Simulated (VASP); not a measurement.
# TaC (Fm-3m) in VASP: further runs

The runs below take TaC through single point, with LDA, PBEsol.

Everything below comes from runs of VASP 6.6.1. Logs are shortened: lines on timing, memory, paths and dates and some standing lists are left out, and cuts for length are marked.

### 1 The cell of the first run

Symmetry: Fm-3m, No. 225, cubic system. The conventional cell has a = 4.475 Å, b = 4.475 Å, c = 4.475 Å, α = 90.00°, β = 90.00°, γ = 90.00°. Within 3.0 Å of Ta (site symmetry m-3m) lie 6 C at 2.24 Å. C (site symmetry m-3m) has 6 Ta at 2.24 Å within 3.0 Å.

### 2 Single point, LDA (volume scaled by 1.02)

File INCAR:

```
  PREC = Accurate
  ENCUT = 600
  EDIFF = 1E-6
  ISMEAR = -1
  SIGMA = 0.05
  LREAL = F
  LASPH = T
  NELM = 120
  ALGO = Normal
  ISIF = 2
  LWAVE = F
  LCHARG = T
  GGA = CA
  LELF = T
  LVHAR = T
  NBANDS = 14
  GGA_COMPAT = F
```

File KPOINTS:

```
Automatic mesh
0
Gamma
  10 10 10
```

File POSCAR:

```
TaC
1.0
    0.0000000000      2.2377222834      2.2377222834
    2.2377222834      0.0000000000      2.2377222834
    2.2377222834      2.2377222834      0.0000000000
Ta C
1 1
Direct
    0.0000000000      0.0000000000      0.0000000000
    0.5000000000      0.5000000000      0.5000000000
```

Potentials or basis: VASP PAW LDA potentials, release 64 (Ta_pv, C).

Started as:

```bash
$ cat potpaw_LDA.64/Ta_pv/POTCAR potpaw_LDA.64/C/POTCAR > POTCAR
$ mpirun -np 1 vasp_std > vasp.out
```

OUTCAR:

```text
PREC = Accurate
   ENCUT = 600
   EDIFF = 1E-6
   ISMEAR = -1
   LREAL = F
   LASPH = T
   NELM = 120
   ISIF = 2
   GGA = CA

 ion  position               nearest neighbor table
   1  0.000  0.000  0.000-   2 2.24   2 2.24   2 2.24   2 2.24   2 2.24   2 2.24
   2  0.500  0.500  0.500-   1 2.24   1 2.24   1 2.24   1 2.24   1 2.24   1 2.24

  LATTYP: Found a face centered cubic cell.
 ALAT       =     4.4754445668

  Lattice vectors:

 A1 = (   0.0000000000,   2.2377222834,   2.2377222834)
 A2 = (   2.2377222834,   0.0000000000,   2.2377222834)
 A3 = (   2.2377222834,   2.2377222834,   0.0000000000)

Analysis of symmetry for initial positions (statically):
=====================================================================
 Subroutine PRICEL returns:
 Original cell was already a primitive cell.

 Routine SETGRP: Setting up the symmetry group for a
 face centered cubic supercell.

 Subroutine GETGRP returns: Found 48 space group operations
 (whereof 48 operations were pure point group operations)
 out of a pool of 48 trial point group operations.

The static configuration has the point symmetry O_h .

Analysis of symmetry for dynamics (positions and initial velocities):
=====================================================================
 Subroutine PRICEL returns:
 Original cell was already a primitive cell.

 Routine SETGRP: Setting up the symmetry group for a
 face centered cubic supercell.

 Subroutine GETGRP returns: Found 48 space group operations
 (whereof 48 operations were pure point group operations)
 out of a pool of 48 trial point group operations.

The dynamic configuration has the point symmetry O_h .

 Subroutine INISYM returns: Found 48 space group operations
 (whereof 48 operations are pure point group operations),
 and found     1 'primitive' translations

----------------------------------------------------------------------------------------

                                     Primitive cell

  volume of cell :      22.4103

  direct lattice vectors                    reciprocal lattice vectors
     0.000000000  2.237722283  2.237722283    -0.223441489  0.223441489  0.223441489
     2.237722283  0.000000000  2.237722283     0.223441489 -0.223441489  0.223441489
     2.237722283  2.237722283  0.000000000     0.223441489  0.223441489 -0.223441489

  length of vectors
     3.164617202  3.164617202  3.164617202     0.387012012  0.387012012  0.387012012

  position of ions in fractional coordinates (direct lattice)
     0.000000000  0.000000000  0.000000000
     0.500000000  0.500000000  0.500000000

  ion indices of the primitive-cell ions
   primitive index   ion index
                 1           1
                 2           2

----------------------------------------------------------------------------------------

 KPOINTS: Automatic mesh

Automatic generation of k-mesh.
 Grid dimensions read from file:
 generate k-points for:   10   10   10

 Generating k-lattice:

  Cartesian coordinates                     Fractional coordinates (reciprocal lattice)
    -0.022344149  0.022344149  0.022344149     0.100000000  0.000000000  0.000000000
     0.022344149 -0.022344149  0.022344149     0.000000000  0.100000000  0.000000000
     0.022344149  0.022344149 -0.022344149     0.000000000  0.000000000  0.100000000

  Length of vectors
     0.038701201  0.038701201  0.038701201

  Shift w.r.t. Gamma in fractional coordinates (k-lattice)
     0.000000000  0.000000000  0.000000000

 Subroutine IBZKPT returns following result:
 ===========================================

 Found     47 irreducible k-points:

 Following reciprocal coordinates:
            Coordinates               Weight
  0.000000  0.000000  0.000000      1.000000
  0.100000  0.000000  0.000000      8.000000
  0.200000  0.000000  0.000000      8.000000
  0.300000  0.000000  0.000000      8.000000
  0.400000  0.000000  0.000000      8.000000
  0.500000  0.000000  0.000000      4.000000
[... 16 lines left out ...]
  0.300000  0.300000  0.000000      6.000000
  0.400000  0.300000  0.000000     24.000000
 [... further k-points ...]
   k-points           NKPTS =     47   k-points in BZ     NKDIM =     47   number of bands    NBANDS=     14
   number of dos      NEDOS =    301   number of ions     NIONS =      2
   total plane-waves  NPLWV =  21952
   dimension x,y,z NGX =    28 NGY =   28 NGZ =   28
   dimension x,y,z NGXF=    56 NGYF=   56 NGZF=   56
   ions per type =               1   1
   NGX,Y,Z   is equivalent  to a cutoff of  14.71, 14.71, 14.71 a.u.
   NGXF,Y,Z  is equivalent  to a cutoff of  29.42, 29.42, 29.42 a.u.
 SYSTEM =  unknown system
   PREC   = accura    normal or accurate (medium, high low for compatibility)
   ISTART =      0    job   : 0-new  1-cont  2-samecut
   ICHARG =      2    charge: 1-file 2-atom 10-const
   ISPIN  =      1    spin polarized calculation?
   LNONCOLLINEAR =      F non collinear calculations
   LSORBIT =      F    spin-orbit coupling
   LASPH  =      T    aspherical Exc in radial PAW
   ENCUT  =  600.0 eV  44.10 Ry    6.64 a.u.   6.32  6.32  6.32*2*pi/ulx,y,z
   NELM   =    120;   NELMIN=  2; NELMDL= -5     # of ELM steps
   EDIFF  = 0.1E-05   stopping-criterion for ELM
   LREAL  =      F    real-space projection
   EDIFFG = 0.1E-04   stopping-criterion for IOM
   NSW    =      0    number of steps for IOM
   IBRION =     -1    ionic relax: 0-MD 1-quasi-New 2-CG
   NFREE  =      0    steps in history (QN), initial steepest desc. (CG)
   ISIF   =      2    stress and relaxation
   ISYM   =      2    0-nonsym 1-usesym 2-fastsym
   POTIM  = 0.5000    time-step for ionic-motion
   TEBEG  =    0.0;   TEEND  =   0.0 temperature during run
   PSTRESS=    0.0 pullay stress
   NELECT =      15.0000    total number of electrons
   NUPDOWN=      -1.0000    fix difference up-down
   EMIN   =  10.00;   EMAX   =-10.00  energy-range for DOS
[... 5 lines left out ...]
     AMIX     =   0.40;   BMIX     =  1.00
     AMIX_MAG =   1.60;   BMIX_MAG =  1.00
  volume/ion in A,a.u.               =      11.21        75.62
  Fermi-wavevector in a.u.,A,eV,Ry     =   1.432042  2.706167 27.902067  2.050744
  Thomas-Fermi vector in A             =   2.551713
   LORBIT       =      0    0 simple, 1 ext, 2 COOP (PROOUT), +10 PAW based schemes
   GGA     = CA    functional components
   LHFCALC =     F    Hartree Fock is set to
   AEXX    =    0.0000 exact exchange contribution
   IVDW    =     0    specifies the selected vdW correction
   LEPSILON=     F    determine dielectric tensor
   LRPA    =     F    only Hartree local field effects (RPA)
 non-spin polarized calculation
  energy-cutoff  :      600.00
  volume of cell :       22.41
 maximum number of plane-waves:       763
 NGX is ok and might be reduce to    28
   NGX = 13   NGY = 13   NGZ = 13

 number of electron      15.0000001 magnetization

 Free energy of the ion-electron system (eV)
  ---------------------------------------------------
  ext. energy  EPLUGINS =         0.00000000
  ---------------------------------------------------
  free energy    TOTEN  =       -24.27175403 eV

  energy without entropy =      -24.26940545  energy(sigma->0) =      -24.27057974

 E-fermi :   8.0860     XC(G=0): -13.3075

 val. band max:        8.0408152122   @ k =   0.2000   0.0000   0.0000
 cond. band min:       8.2668224408   @ k =  -0.4000   0.3000   0.0000
 fundamental gap:      0.2260072286
 Fermi energy:         8.0860006635

 k-point     1 :       0.0000    0.0000    0.0000
  band No.  band energies     occupation
      1     -26.7323      2.00000
      2     -26.7323      2.00000
      3     -26.7323      2.00000
      4      -6.3676      2.00000
      5       6.8164      2.00000
      6       6.8164      2.00000
      7       6.8164      2.00000
      8       7.7363      1.99817
      9       7.7363      1.99817
     10       7.7363      1.99817
     11       8.7688      0.00000
     12       8.7688      0.00000
     13      14.7473      0.00000
     14      18.2684      0.00000

 k-point     2 :       0.1000    0.0000    0.0000
  band No.  band energies     occupation
      1     -26.8023      2.00000
      2     -26.7394      2.00000
      3     -26.7394      2.00000
      4      -6.0899      2.00000
      5       5.6712      2.00000
      6       6.1073      2.00000
      7       6.1073      2.00000
      8       7.3608      2.00000
      9       7.3608      2.00000
     10       8.3286      0.01550
     11      10.4010      0.00000
     12      10.4010      0.00000
     13      15.2546      0.00000
     14      18.9506      0.00000

 k-point     3 :       0.2000    0.0000    0.0000
  band No.  band energies     occupation
      1     -26.9813      2.00000
      2     -26.7580      2.00000
      3     -26.7580      2.00000
      4      -5.3105      2.00000
      5       3.9264      2.00000
      6       4.7160      2.00000
      7       4.7160      2.00000
      8       8.0408      1.42342
      9       8.0408      1.42342
     10       8.8879      0.00000
     11      12.6791      0.00000
     12      12.6791      0.00000
     13      16.3052      0.00000
     14      20.1487      0.00000
[... 324 lines left out ...]
 k-point    23 :       0.3000    0.3000    0.0000
  band No.  band energies     occupation
      1     -27.1515      2.00000
      2     -26.8918      2.00000
      3     -26.8918      2.00000
      4      -4.3078      2.00000
      5       2.1302      2.00000
      6       4.5288      2.00000
      7       5.8912      2.00000
      8       5.8912      2.00000
      9       9.9376      0.00000
     10      11.8255      0.00000
     11      11.8255      0.00000
     12      14.3807      0.00000
     13      19.4553      0.00000
     14      20.1511      0.00000

 k-point    24 :       0.4000    0.3000    0.0000
  band No.  band energies     occupation
      1     -27.2394      2.00000
      2     -26.9386      2.00000
      3     -26.9175      2.00000
      4      -4.0168      2.00000
      5       2.2601      2.00000
      6       3.8975      2.00000
      7       5.5228      2.00000
      8       6.3740      2.00000
      9      10.8156      0.00000
     10      12.0487      0.00000
     11      12.2794      0.00000
     12      15.3153      0.00000
     13      18.2795      0.00000
     14      20.0816      0.00000

 [... further k-points ...]
[... 5 lines left out ...]
  --------------------------------------------------------------------------------------
  -------------------------------------------------------------------------------------
  Total       -1.7222719     -1.7222719     -1.7222719      0.0000000      0.0000000      0.0000000
  in kB     -123.1299609   -123.1299609   -123.1299609      0.0000000      0.0000000      0.0000000
  external PRESSURE =    -123.1299609 kB  Pullay stress =       0.0000000 kB

 VOLUME and BASIS-vectors are now :
 -----------------------------------------------------------------------------
  energy-cutoff  :      600.00
  volume of cell :       22.41
      direct lattice vectors                 reciprocal lattice vectors
     0.000000000  2.237722283  2.237722283    -0.223441489  0.223441489  0.223441489
     2.237722283  0.000000000  2.237722283     0.223441489 -0.223441489  0.223441489
     2.237722283  2.237722283  0.000000000     0.223441489  0.223441489 -0.223441489

 POSITION                                       TOTAL-FORCE (eV/Angst)
 -----------------------------------------------------------------------------------
      0.00000      0.00000      0.00000         0.000000      0.000000      0.000000
      2.23772      2.23772      2.23772        -0.000000     -0.000000     -0.000000
 -----------------------------------------------------------------------------------
    total drift:                                0.000000      0.000000      0.000000

  FREE ENERGIE OF THE ION-ELECTRON SYSTEM (eV)
  ---------------------------------------------------
  free  energy   TOTEN  =       -24.2717540312 eV

  energy  without entropy=      -24.2694054507  energy(sigma->0) =      -24.27057974
```

It took 22 s on 1 thread of Intel Xeon Platinum 8488C (Sapphire Rapids), shared host; peak memory 0.15 GiB.

What came out:

```
Free energy : -24.2718 eV
Pressure    : -12.3 GPa
```

Levels at points of the mesh, in eV from the Fermi level:
```csv
k point,band 5,band 6,band 7,band 8,band 9,band 10,band 11,band 12
"(0.00, 0.00, 0.00)",-1.27,-1.27,-1.27,-0.35,-0.35,-0.35,0.68,0.68
"(0.50, 0.00, 0.00)",-8.52,-5.32,-5.32,2.69,2.69,3.67,5.55,9.83
"(0.50, 0.50, 0.00)",-4.42,-4.40,-1.62,-1.62,2.60,4.03,4.03,6.79
```

Caveat: spin-orbit coupling is left out, which moves the levels of the heavy elements.

### 3 Single point, LDA (volume scaled by 1.04)

File INCAR:

```
SYSTEM = TaC
ALGO     = Normal         ! electronic algorithm
EDIFF    = 1E-6           ! SCF threshold, eV
ENCUT    = 600            ! plane-wave cutoff, eV
GGA      = CA             ! functional
GGA_COMPAT= .FALSE.      
ISIF     = 2              ! what is computed and relaxed
ISMEAR   = -1             ! smearing method
LASPH    = .TRUE.         ! aspherical terms in the spheres
LCHARG   = .FALSE.        ! write CHGCAR
LREAL    = .FALSE.        ! projectors in reciprocal space
LWAVE    = .FALSE.        ! write WAVECAR
NBANDS   = 14             ! bands
NELM     = 120            ! most SCF steps
PREC     = Accurate       ! precision mode
SIGMA    = 0.05           ! smearing width, eV
```

File KPOINTS:

```
k-points
0
G
  10 10 10
  0 0 0
```

File POSCAR:

```
TaC
1.0
    0.0000000000      2.2522533547      2.2522533547
    2.2522533547      0.0000000000      2.2522533547
    2.2522533547      2.2522533547      0.0000000000
Ta C
1 1
Direct
    0.0000000000      0.0000000000      0.0000000000
    0.5000000000      0.5000000000      0.5000000000
```

Potentials or basis: VASP PAW LDA potentials, release 64 (Ta_pv, C).

Started as:

```bash
$ cat potpaw_LDA.64/Ta_pv/POTCAR potpaw_LDA.64/C/POTCAR > POTCAR
$ mpirun -np 1 vasp_std > vasp.out
```

It took 17 s on 1 thread of Intel Xeon Platinum 8488C (Sapphire Rapids), shared host; peak memory 0.15 GiB.

The run converged. Its results:

```yaml
Free_energy: -24.2305 eV
Pressure: -18.0 GPa
```

Levels at points of the mesh, in eV from the Fermi level:
```tsv
k point	band 6	band 7	band 8	band 9	band 10	band 11
(0.00, 0.00, 0.00)	-1.24	-1.24	-0.34	-0.34	-0.34	0.66
(0.50, 0.00, 0.00)	-5.21	-5.21	2.61	2.61	3.56	5.48
(0.50, 0.50, 0.00)	-4.30	-1.61	-1.61	2.52	3.91	3.91
```

Caveat: spin-orbit coupling is left out, which moves the levels of the heavy elements.

[end of part 1 of 2]
